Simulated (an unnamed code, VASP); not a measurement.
SiRu in VASP and in the unnamed code

INCAR

```
SYSTEM = SiRu
PREC = Accurate
ENCUT = 500
EDIFF = 1E-6
ISMEAR = -1
SIGMA = 0.02
LREAL = .FALSE.
LASPH = .TRUE.
NELM = 200
ALGO = Normal
ISIF = 2
LWAVE = .FALSE.
LCHARG = .FALSE.
MAGMOM = 0 0 0 0 0 0 0 0 0 0 0 0 0 0 0 0 0 0 0 0 0 0 0 0
LORBIT = 11
LSORBIT = .TRUE.
GGA_COMPAT = .FALSE.
LORBMOM = .TRUE.
LMAXMIX = 4
GGA = PE
NBANDS = 90
```

Contents of KPOINTS:

```
Automatic mesh
0
G
  6 6 6
  0 0 0
```

POSCAR

```
SiRu
1.0
    4.7048235973      0.0000000000      0.0000000000
    0.0000000000      4.7048235973      0.0000000000
    0.0000000000      0.0000000000      4.7048235973
Si Ru
4 4
Direct
    0.1624240179      0.3375759821      0.6624240179
    0.3375759821      0.6624240179      0.1624240179
    0.6624240179      0.1624240179      0.3375759821
    0.8375759821      0.8375759821      0.8375759821
    0.8705990398      0.6294009602      0.3705990398
    0.6294009602      0.3705990398      0.8705990398
    0.3705990398      0.8705990398      0.6294009602
    0.1294009602      0.1294009602      0.1294009602
```

Input for the unnamed code:

```yaml
crystal:
  lattice:
    - [4.7048235973, 0.0, 0.0]
    - [0.0, 4.7048235973, 0.0]
    - [0.0, 0.0, 4.7048235973]
  atoms:
    - { symbol: Si, position: [0.1624240179, 0.3375759821, 0.6624240179] }
    - { symbol: Si, position: [0.3375759821, 0.6624240179, 0.1624240179] }
    - { symbol: Si, position: [0.6624240179, 0.1624240179, 0.3375759821] }
    - { symbol: Si, position: [0.8375759821, 0.8375759821, 0.8375759821] }
    - { symbol: Ru, position: [0.8705990398, 0.6294009602, 0.3705990398] }
    - { symbol: Ru, position: [0.6294009602, 0.3705990398, 0.8705990398] }
    - { symbol: Ru, position: [0.3705990398, 0.8705990398, 0.6294009602] }
    - { symbol: Ru, position: [0.1294009602, 0.1294009602, 0.1294009602] }
kpoints:
  mp_grid: { grid: [6, 6, 6] }
  band_path:
    path:
      - [0.0, 0.0, 0.0]
      - [0.0, 0.5, 0.0]
      - [0.5, 0.5, 0.0]
      - [0.5, 0.5, 0.5]
      - [0.5, 0.0, 0.0]
      - [0.0, 0.0, 0.21875]
      - [0.0, 0.231771, 0.296875]
      - [0.0, 0.1666666667, 0.3333333333]
    npoints: 1
hamiltonian:
  xc: pbe
scf:
  occupations: { method: fermi_dirac, width: 0.02 }
  n_extra_bands: 12
magnetization:
  noncollinear: true
  spin_orbit: true
output:
  forces: true
  stress: true
  eigenvalues: true
```

Alike in both runs: task single point; functional PBE; k mesh 6 × 6 × 6; occupations fermi-dirac, width 0.02 eV; non-collinear spin, spin-orbit coupling.

|  | VASP | unnamed code |
| --- | --- | --- |
| version | VASP 6.6.1 | unnamed code |
| potentials or method | VASP PAW PBE potentials, release 64 (Si, Ru_pv) | plane waves, PAW |
| plane-wave cutoff (eV) | 500 | 420 |
| valence electrons in the cell | 72 | 80 |

The unnamed code gave:

| Quantity | Value |
| --- | --- |
| pressure (GPa) | 5.0 |
| rms of the force components (eV/Å) | 0.057 |

Question: Estimate VASP's values.

Answer: Pressure (GPa): 5.1; rms of the force components (eV/Å): 0.065.

Atom by atom the forces differ by 0.007 eV/Å (rms over components). VASP's potentials hold 72 valence electrons a cell and the unnamed code's 80, so a difference there can come from the potentials and not from the codes.

Run times:

- unnamed code: 9.3 s of wall time on 1 NVIDIA H100 GPU, with 2 threads of an AMD EPYC 7R13 (Zen 3).

Each time is that of a single run on a shared host, so it is rough. A run may also have computed things that aren't shown. The unnamed code was a development build. These times show the scale of the cost.
